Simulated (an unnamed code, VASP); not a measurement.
Two plane-wave programs on Hf2N

INCAR

```
PREC = Accurate
ENCUT = 600
EDIFF = 1E-6
ISMEAR = -1
SIGMA = 0.05
LREAL = F
LASPH = T
NELM = 80
ALGO = Normal
ISIF = 3
LWAVE = F
LCHARG = F
IBRION = 2
NSW = 60
EDIFFG = -0.02
```

File KPOINTS:

```
Automatic mesh
0
Gamma
  10 10 5
```

The input POSCAR:

```
Hf2N
1.0
    3.0801700000      0.0000000000      0.0000000000
   -1.5400800000      2.6675000000      0.0000000000
    0.0000000000      0.0000000000      5.8821000000
Hf N
2 1
Direct
    0.0000000000      0.0000000000      0.7474300000
    0.0000000000      0.0000000000      0.2525700000
    0.6666700000      0.3333300000      0.5000000000
```

input.yaml

```yaml
crystal:
  lattice:
    - [3.08017, 0.0, 0.0]
    - [-1.54008, 2.6675, 0.0]
    - [0.0, 0.0, 5.8821]
  atoms:
    - { symbol: Hf, position: [0.0, 0.0, 0.74743] }
    - { symbol: Hf, position: [0.0, 0.0, 0.25257] }
    - { symbol: "N", position: [0.66667, 0.33333, 0.5] }
hamiltonian:
  xc: lda
  pseudopotentials: { kind: paw }
kpoints:
  mp_grid: { grid: [10, 10, 5] }
scf:
  occupations: { method: fermi_dirac, width: 0.05 }
output:
  forces: true
  stress: true
  eigenvalues: true
relax:
  f_tol: 0.01
  max_steps: 40
  cell: { stress_tol: 0.05 }
```

Alike in both runs: task relaxation of cell and atoms; functional LDA; k mesh 10 × 10 × 5; occupations fermi-dirac, width 0.05 eV; no spin polarisation.

|  | VASP | unnamed code |
| --- | --- | --- |
| version | VASP 6.6.1 | unnamed code |
| potentials or method | VASP PAW LDA potentials, release 64 (Hf_pv, N) | unnamed-code PAW |
| plane-wave cutoff (eV) | 600 | 420 |
| valence electrons in the cell | 25 | 57 |

|  | VASP | unnamed code | unnamed code less VASP |
| --- | --- | --- | --- |
| gap on the k mesh at the Fermi level, each at its own relaxed structure (eV) | none | none | - |
| relaxed volume (Å³/atom) | 15.01 | 15.06 | +0.043 |
| relaxed length of the cell vector where the two differ most (Å) | 5.715 | 5.726 | +0.0117 |

LDA's correlation is that of Perdew and Zunger in VASP and of Perdew and Wang (1992) in the unnamed code. A gap of «none» marks a metal or a gap that the smearing closes. VASP's potentials hold 25 valence electrons a cell and the unnamed code's 57, so a difference there can come from the potentials and not from the codes.

Spin-orbit coupling is off throughout. Noted on the unnamed code's run: the plane-wave basis is chosen anew once the cell has moved, so the energies of steps on either side of that aren't comparable.

Time and hardware:

- unnamed code: 28 s of wall time on 2 threads of an Arm Neoverse V2, started by `dft run input.yaml --threads 2 --pin off --max-ram 5632MiB --backend cpu --events-out ev --progress --plain --runs-dir out`.

Each time is that of a single run on a shared host, so it is rough. The unnamed code's time covers its whole relaxation, of 8 steps. The unnamed code was a development build. These times show the scale of the cost.
